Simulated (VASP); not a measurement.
A run of VASP 6.6.1:

INCAR

```
SYSTEM = WSeS
ALGO     = Normal         ! electronic algorithm
DIPOL    = 0.5 0.5 0.438
EDIFF    = 1E-6           ! SCF threshold, eV
ENCUT    = 400            ! plane-wave cutoff, eV
GGA      = PE             ! functional
GGA_COMPAT= .FALSE.      
IDIPOL   = 3            
ISIF     = 2              ! what is computed and relaxed
ISMEAR   = 0              ! smearing method
LASPH    = .TRUE.         ! aspherical terms in the spheres
LCHARG   = .FALSE.        ! write CHGCAR
LDIPOL   = .TRUE.       
LREAL    = .FALSE.        ! projectors in reciprocal space
LWAVE    = .FALSE.        ! write WAVECAR
NBANDS   = 20             ! bands
NELM     = 120            ! most SCF steps
NELMDL   = -8           
PREC     = Accurate       ! precision mode
SIGMA    = 0.02           ! smearing width, eV
```

Contents of KPOINTS:

```
k-points
0
G
  12 12 1
  0 0 0
```

POSCAR

```
WSeS
1.0
    3.2481130310      0.0000000029      0.0000000000
   -1.6240565180      2.8129483977      0.0000000000
    0.0000000000      0.0000000000     30.2471193398
W Se S
1 1 1
Direct
    0.3333333333      0.6666666667      0.4400681027
    0.6666666667      0.3333333333      0.3833879189
    0.6666666667      0.3333333333      0.4909287277
```

Potentials or basis: VASP PAW PBE potentials, release 64 (W_sv, Se, S).

Run with:

```sh
$ cat potpaw_PBE.64/W_sv/POTCAR potpaw_PBE.64/Se/POTCAR potpaw_PBE.64/S/POTCAR > POTCAR
$ mpirun -np 1 vasp_std > vasp.out
```

Hardware: 1 thread of Intel Xeon 8481C, on a shared host.

Task: Estimate the wall time of this run.

Result: Run time: 76 s on 1 thread of Intel Xeon 8481C, with other jobs on the host, peak memory 0.37 GiB. Counts: scf iterations 27, k points 19.
